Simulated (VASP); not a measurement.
# Mg4H in VASP: further runs

Mg4H is run at these levels: PBEsol; tasks: single point.

Program: VASP 6.6.1. These are calculated values, not measurements. Logs are shortened: lines on timing, memory, paths and dates and some standing lists are left out, and cuts for length are marked.

## Step 1: The cell of the first run

The cell holds a slab with vacuum, 5 atoms: a = 3.188 Å, b = 5.108 Å, c = 19.136 Å, α = 90.00°, β = 90.00°, γ = 90.00°.

## Step 2: Single point, PBEsol

Input file INCAR:

```
PREC = Accurate
ENCUT = 520
EDIFF = 1E-6
ISMEAR = 0
SIGMA = 0.1
LREAL = F
LASPH = T
NELM = 60
ALGO = Normal
ISIF = 2
LWAVE = F
LCHARG = F
LDIPOL = T
IDIPOL = 3
DIPOL = 0.5 0.5 0.334
GGA = PS
NBANDS = 12
```

Input file KPOINTS:

```
Automatic mesh
0
Gamma
  8 5 1
```

Input file POSCAR:

```
Mg4H
1.0
    3.1881999939      0.0000000000      0.0000000000
    0.0000000000      5.1084658709      0.0000000000
    0.0000000000      0.0000000000     19.1358427726
Mg H
4 1
Direct
    0.0000000000      0.7500000000      0.2090318178
    0.5000000000      0.2500000000      0.2571276385
    0.5000000000      0.7500000000      0.3576109084
    0.0000000000      0.2500000000      0.3990335238
    0.5000000000      0.6250000000      0.4467883888
```

Potentials or basis: VASP PAW PBE potentials, release 64 (Mg, H).

On the command line:

```
$ cat potpaw_PBE.64/Mg/POTCAR potpaw_PBE.64/H/POTCAR > POTCAR
$ mpirun -np 1 vasp_std > vasp.out
```

OUTCAR:

```text
PREC = Accurate
   ENCUT = 520
   EDIFF = 1E-6
   ISMEAR = 0
   LREAL = F
   LASPH = T
   NELM = 60
   ISIF = 2
   GGA = PS

 ion  position               nearest neighbor table
   1  0.000  0.750  0.209-   2 3.15   2 3.15   2 3.15   2 3.15   3 3.26   3 3.26
   2  0.500  0.250  0.257-   1 3.15   1 3.15   1 3.15   1 3.15   4 3.15   4 3.15   3 3.20   3 3.20

   3  0.500  0.750  0.358-   5 1.82   4 3.11   4 3.11   4 3.11   4 3.11   2 3.20   2 3.20   1 3.26
                             1 3.26
   4  0.000  0.250  0.399-   3 3.11   3 3.11   3 3.11   3 3.11   2 3.15   2 3.15
   5  0.500  0.625  0.447-   3 1.82

  LATTYP: Found a simple orthorhombic cell.
 ALAT       =     3.1881999939
 B/A-ratio  =     1.6023040840
 C/A-ratio  =     6.0020835610

  Lattice vectors:

 A1 = (   3.1881999939,   0.0000000000,   0.0000000000)
 A2 = (   0.0000000000,   5.1084658709,   0.0000000000)
 A3 = (   0.0000000000,   0.0000000000,  19.1358427726)

Analysis of symmetry for initial positions (statically):
=====================================================================
 Subroutine PRICEL returns:
 Original cell was already a primitive cell.

 Routine SETGRP: Setting up the symmetry group for a
 simple orthorhombic supercell.

 Subroutine GETGRP returns: Found  2 space group operations
 (whereof  2 operations were pure point group operations)
 out of a pool of  8 trial point group operations.

The static configuration has the point symmetry C_1h.

Analysis of symmetry for dynamics (positions and initial velocities):
=====================================================================
 Subroutine PRICEL returns:
 Original cell was already a primitive cell.

 Routine SETGRP: Setting up the symmetry group for a
 simple orthorhombic supercell.

 Subroutine GETGRP returns: Found  2 space group operations
 (whereof  2 operations were pure point group operations)
 out of a pool of  8 trial point group operations.

The dynamic configuration has the point symmetry C_1h.

 Subroutine INISYM returns: Found  2 space group operations
 (whereof  2 operations are pure point group operations),
 and found     1 'primitive' translations

----------------------------------------------------------------------------------------

                                     Primitive cell

  volume of cell :     311.6619

  direct lattice vectors                    reciprocal lattice vectors
     3.188199994  0.000000000  0.000000000     0.313656609  0.000000000  0.000000000
     0.000000000  5.108465871  0.000000000     0.000000000  0.195753486  0.000000000
[... 103 lines left out ...]
  Fermi-wavevector in a.u.,A,eV,Ry     =   0.502259  0.949132  3.432262  0.252264
  Thomas-Fermi vector in A             =   1.511186
   LORBIT       =      0    0 simple, 1 ext, 2 COOP (PROOUT), +10 PAW based schemes
   GGA     = PS    functional components
   LHFCALC =     F    Hartree Fock is set to
   AEXX    =    0.0000 exact exchange contribution
   IVDW    =     0    specifies the selected vdW correction
   LEPSILON=     F    determine dielectric tensor
   LRPA    =     F    only Hartree local field effects (RPA)
 non-spin polarized calculation
 Gauss-broadening in eV      SIGMA  =   0.10
  energy-cutoff  :      520.00
  volume of cell :      311.66
 maximum number of plane-waves:      8432
 NGX is ok and might be reduce to    24

 number of electron       9.0000000 magnetization

 dipolmoment           0.000000      0.000000      0.035489 electrons x Angstroem

 Free energy of the ion-electron system (eV)
  ---------------------------------------------------
  ext. energy  EPLUGINS =         0.00000000
  ---------------------------------------------------
  free energy    TOTEN  =        -8.32705159 eV

  energy without entropy =       -8.31211342  energy(sigma->0) =       -8.31958251

 E-fermi :  -1.9377     XC(G=0):  -3.4721

 val. band max:       -1.9465404077   @ k =   0.2500   0.0000   0.0000
 cond. band min:      -1.8800241907   @ k =   0.3750   0.2000   0.0000
 fundamental gap:      0.0665162170
 Fermi energy:        -1.9376795789

 k-point     1 :       0.0000    0.0000    0.0000
  band No.  band energies     occupation
      1      -8.2917      2.00000
      2      -6.5834      2.00000
      3      -4.1387      2.00000
      4      -2.7961      2.00000
      5      -2.2097      1.99988
      6      -1.3726      0.00000
      7      -0.5654      0.00000
      8      -0.1479      0.00000
      9       1.4023      0.00000
     10       1.4997      0.00000
     11       2.2723      0.00000
     12       2.5982      0.00000
[... 196 lines left out ...]
 k-point    15 :       0.5000    0.4000    0.0000
  band No.  band energies     occupation
      1      -4.9023      2.00000
      2      -3.5054      2.00000
      3      -3.2915      2.00000
      4      -2.5651      2.00000
      5      -2.4262      2.00000
      6      -1.2350      0.00000
      7      -0.7326      0.00000
      8      -0.1701      0.00000
      9       0.4838      0.00000
     10       1.3751      0.00000
     11       1.9752      0.00000
     12       2.3212      0.00000

------------------------ aborting loop because EDIFF is reached ----------------------------------------

 vacuum level on the upper side and lower side of the slab       (xc-potential included)         0.087        -0.320

  FORCE on cell =-STRESS in cart. coord.  units (eV):
  Direction    XX          YY          ZZ          XY          YZ          ZX
  --------------------------------------------------------------------------------------
  -------------------------------------------------------------------------------------
  Total       -1.4960485     -1.2515531     -0.2924466      0.0000000     -0.5459381      0.0000000
  in kB       -7.6908191     -6.4339284     -1.5033965      0.0000000     -2.8065345      0.0000000
  external PRESSURE =      -5.2093813 kB  Pullay stress =       0.0000000 kB

 VOLUME and BASIS-vectors are now :
 -----------------------------------------------------------------------------
  energy-cutoff  :      520.00
  volume of cell :      311.66
      direct lattice vectors                 reciprocal lattice vectors
     3.188199994  0.000000000  0.000000000     0.313656609  0.000000000  0.000000000
     0.000000000  5.108465871  0.000000000     0.000000000  0.195753486  0.000000000
     0.000000000  0.000000000 19.135842773     0.000000000  0.000000000  0.052257954

 POSITION                                       TOTAL-FORCE (eV/Angst)
 -----------------------------------------------------------------------------------
      0.00000      3.83135      4.00000         0.000000     -0.082653      0.210650
      1.59410      1.27712      4.92035         0.000000      0.049879     -0.095419
      1.59410      3.83135      6.84319         0.000000      0.167957     -0.302225
      0.00000      1.27712      7.63584         0.000000      0.497004      0.202948
      1.59410      3.19279      8.54967         0.000000     -0.632187     -0.015953
 -----------------------------------------------------------------------------------
    total drift:                                0.000000      0.000032     -0.000062

  FREE ENERGIE OF THE ION-ELECTRON SYSTEM (eV)
  ---------------------------------------------------
  free  energy   TOTEN  =        -8.3270515950 eV

  energy  without entropy=       -8.3121134233  energy(sigma->0) =       -8.31958251

 vacuum level on the upper side and lower side of the slab         2.112         1.683
```

OSZICAR:

```text
N       E                     dE             d eps       ncg     rms          rms(c)
DAV:   1     0.153763815907E+02    0.15376E+02   -0.21613E+03   360   0.432E+02
DAV:   2    -0.746991494911E+01   -0.22846E+02   -0.21531E+02   520   0.654E+01
DAV:   3    -0.903616240461E+01   -0.15662E+01   -0.15254E+01   468   0.177E+01
[... 13 lines left out ...]
DAV:  17    -0.832700726246E+01   -0.20391E-04   -0.10841E-06   428   0.418E-03    0.133E-03
DAV:  18    -0.832703564113E+01   -0.28379E-04   -0.18127E-06   380   0.478E-03    0.115E-03
DAV:  19    -0.832704863841E+01   -0.12997E-04   -0.89871E-07   404   0.330E-03    0.286E-04
DAV:  20    -0.832705103116E+01   -0.23927E-05   -0.17185E-07   368   0.148E-03    0.238E-04
DAV:  21    -0.832705159498E+01   -0.56382E-06   -0.66346E-08   364   0.104E-03
   1 F= -.83270516E+01 E0= -.83195825E+01  d E =-.149382E-01
```

stdout:

```text
POSCAR found type information on POSCAR MgH
 POSCAR found :  2 types and       5 ions
 scaLAPACK will be used
 -----------------------------------------------------------------------------
|                                                                             |
|                                                                             |
|     You enforced a specific xc type in the INCAR file but a different       |
|     I HOPE YOU KNOW WHAT YOU ARE DOING!                                     |
|                                                                             |
 -----------------------------------------------------------------------------

 LDA part: xc-table for (Slater+PW92), standard interpolation
 POSCAR, INCAR and KPOINTS ok, starting setup
 FFT: planning ... GRIDC
 FFT: planning ... GRID_SOFT
 FFT: planning ... GRID
 WAVECAR not read
 entering main loop
```

Run time: 38 s. Hardware: 1 thread of Intel Xeon 8481C, shared host; peak memory 0.36 GiB.

Results:

* Free energy: -8.3271 eV
* Largest force: 0.632 eV/Å
* Band gap on the k mesh: zero (an odd number of electrons rules out a gap without spin polarisation)

Forces on the atoms (eV/Å):
```
Mg   0.000 -0.083  0.211
Mg   0.000  0.050 -0.095
Mg   0.000  0.168 -0.302
Mg   0.000  0.497  0.203
H    0.000 -0.632 -0.016
```

Levels at points of the mesh, in eV from the Fermi level:
| k point | band 2 | band 3 | band 4 | band 5 | band 6 | band 7 | band 8 | band 9 |
| --- | --- | --- | --- | --- | --- | --- | --- | --- |
| (0.00, 0.00, 0.00) | -4.65 | -2.20 | -0.86 | -0.27 | 0.57 | 1.37 | 1.79 | 3.34 |
| (0.50, 0.00, 0.00) | -2.44 | -1.78 | -0.22 | 0.51 | 2.42 | 2.45 | 2.71 | 3.08 |

Caveat: the PAW data sets were made with another functional, which shifts forces and pressure a little.

[end of part 1 of 2]

The gap in the log of VASP goes by the Fermi energy; the results here count the filled bands.